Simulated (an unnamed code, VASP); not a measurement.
## Sc in VASP and in the unnamed code

```
CELL_PARAMETERS angstrom
0.00000 2.31253 2.31253
2.31253 0.00000 2.31253
2.31253 2.31253 0.00000
ATOMIC_POSITIONS crystal
Sc 0.00000 0.00000 0.00000
```

Alike in both runs: task relaxation of cell and atoms; functional PBE; k mesh 15 × 15 × 15; occupations fermi-dirac, width 0.1 eV; no spin polarisation.

```csv
,VASP,unnamed code
version,VASP 6.6.1,unnamed code
potentials or method,"VASP PAW PBE potentials, release 64 (Sc_sv)","PAW with the unnamed code's default frozen-core files, scalar-relativistic"
plane-wave cutoff (eV),500,420
valence electrons in the cell,11,11
```

```csv
,VASP,unnamed code,unnamed code less VASP
relaxed volume (Å³/atom),24.78,24.77,-0.011
relaxed length of the cell vector where the two differ most in proportion (Å),3.273,3.272,-0.0005
```

Cost of the runs:

|  | VASP | unnamed code |
| --- | --- | --- |
| wall time | not given | 4.5 s |
| run on | 1 core | 1 thread |
| processor | Intel Xeon 6975P-C (Granite Rapids) | Arm Neoverse V2 |
| launch command | `mpirun -np 1 vasp_std > vasp.out` | `dft run input.yaml --threads 1 --pin off --max-ram 3584MiB --backend cpu --events-out ev --progress --plain --runs-dir out` |

Each run was timed once on a shared host, so it is rough. The unnamed code's time covers its whole relaxation, of 3 steps. The unnamed code was a development build.
